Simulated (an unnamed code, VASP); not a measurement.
**ScPt3S: VASP beside the unnamed code**

```xyz
5
Lattice="4.0606 0.0000 0.0000 0.0000 4.0606 0.0000 0.0000 0.0000 5.1468" Properties=species:S:1:pos:R:3 pbc="T T T"
Sc    0.0000    0.0000    0.0000
Pt    2.0303    2.0303    0.6181
Pt    0.0000    2.0303    2.6810
Pt    2.0303    0.0000    2.6810
S     2.0303    2.0303    3.4998
```

Change from the starting cell: species swapped into the CeBPt3 type (P4mm, No. 99).

Alike in both runs: task single point; functional PBE; k mesh 4 × 4 × 4; occupations gaussian, width 0.1 eV; no spin polarisation.

|  | VASP | unnamed code |
| --- | --- | --- |
| version | VASP 6.6.1 | unnamed code |
| potentials or method | VASP PAW PBE potentials, release 64 (Sc_sv, Pt, S) | scalar-relativistic, plane waves, PAW |
| plane-wave cutoff (eV) | 520 | 420 |
| valence electrons in the cell | 47 | 71 |

The unnamed code gave:

* gap on the k mesh at the Fermi level (eV): none
* pressure (GPa): 10.3
* traceless stress, the component that is largest in VASP (GPa): -4.10
* rms of the force components (eV/Å): 1.417

Question: Which values does VASP return?

Answer: gap on the k mesh at the Fermi level (eV): none; pressure (GPa): 10.2; traceless stress, the component that is largest in VASP (GPa): -3.99; rms of the force components (eV/Å): 1.429.

Atom by atom the forces differ by 0.015 eV/Å (rms over components). A gap of «none» marks a metal or a gap that the smearing closes. VASP's potentials hold 47 valence electrons a cell and the unnamed code's 71, so a difference there can come from the potentials and not from the codes.

The k mesh is coarse, so the values compare programs but aren't converged. Neither program's run includes spin-orbit coupling.

Run times:

|  | VASP | unnamed code |
| --- | --- | --- |
| wall time | not given | 9.5 s |
| run on | 1 core | 1 thread |
| processor | Intel Xeon 6975P-C (Granite Rapids) | Arm Neoverse N1 |
| launch command | `mpirun -np 1 vasp_std > vasp.out` | `dft run input.yaml --threads 1 --pin off --max-ram 2560MiB --backend cpu --events-out ev --progress --plain --runs-dir out` |

Each run was timed once on a host shared with other jobs, which can slow it. A run may also have computed things that aren't shown. The unnamed code was a development build. These times show the scale of the cost.
